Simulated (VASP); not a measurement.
## Ni: single point with r2SCAN

The system is Ni.

```xyz
1
Lattice="0.0000 1.7331 1.7331 1.7331 0.0000 1.7331 1.7331 1.7331 0.0000" Properties=species:S:1:pos:R:3 pbc="T T T"
Ni    0.0000    0.0000    0.0000
```

| Quantity | Value |
| --- | --- |
| Program | VASP 6.6.1 |
| Task | single point |
| Functional | r2SCAN |
| Potentials or basis | VASP PAW PBE potentials, release 64 (Ni) |
| Cutoff | 520 eV |
| k mesh | 15 × 15 × 15 |
| Occupations | methfessel-paxton, width 0.01 eV |
| Spin | no spin polarisation |
| Dipole correction | no |
| Further INCAR settings | ALGO = Normal; EDIFF = 1e-07; NBANDS = 11 |

| Quantity | Value |
| --- | --- |
| Pressure | -0.1 GPa |
| Band gap on the k mesh | zero (bands 5 and 6 overlap by 1.12 eV) |

Levels at points of the mesh, in eV from the Fermi level:
| k point | band 3 | band 4 | band 5 | band 6 | band 7 | band 8 |
| --- | --- | --- | --- | --- | --- | --- |
| (0.00, 0.00, 0.00) | -1.97 | -1.97 | -0.86 | -0.86 | 25.18 | 29.85 |

It took 34 s on 1 thread of Intel(R) Xeon(R) 6975P-C (Granite Rapids) (shared host), peak memory 0.12 GiB.

Caveat: the PAW data sets were made with another functional, which shifts forces and pressure a little; the run has no spin polarisation. Spin polarisation is off, so any magnetic state and its effect on volume and gap are missing.
